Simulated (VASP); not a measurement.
Input of a VASP 6.6.1 run:

INCAR

```
PREC = Accurate ; ENCUT = 600
EDIFF = 1E-6 ; ISMEAR = -1
SIGMA = 0.05 ; LREAL = F
LASPH = T ; NELM = 120
ALGO = Normal ; ISIF = 2
LWAVE = F ; LCHARG = F
GGA = PE ; NBANDS = 24
GGA_COMPAT = F
```

File KPOINTS:

```
Automatic mesh
0
Gamma
  12 12 12
```

Contents of POSCAR:

```
CoPtO2
1.0
    1.5007607296      0.8664646112      6.3115427328
   -1.5007607296      0.8664646112      6.3115427328
    0.0000000000     -1.7329292224      6.3115427328
Co Pt O
1 1 2
Direct
    0.5000000000      0.5000000000      0.5000000000
    0.0000000000      0.0000000000      0.0000000000
    0.8877559700      0.8877559700      0.8877559700
    0.1122440300      0.1122440300      0.1122440300
```

Potentials or basis: VASP PAW PBE potentials, release 64 (Co, Pt, O).

Run with:

```console
$ cat potpaw_PBE.64/Co/POTCAR potpaw_PBE.64/Pt/POTCAR potpaw_PBE.64/O/POTCAR > POTCAR
$ mpirun -np 1 vasp_std > vasp.out
```

(1) Predict the band gap on the k mesh.

(2) What does it give for the largest force?

Answers

(1) zero (an odd number of electrons rules out a gap without spin polarisation).

(2) 0.238 eV/Å.

Caveat: spin-orbit coupling is left out, which moves the levels of the heavy elements; an odd number of electrons without spin polarisation forces a metal; a magnetic or distorted state may lie lower; the run has no spin polarisation; semilocal functionals often make such compounds metallic where correlation or magnetic order opens a gap, which also shifts bond lengths.

The PBE single point behind this (4 atoms in its input) took 29 min of wall time on one MPI rank of virtual AMD Turin. The host was shared, so the time is rough.
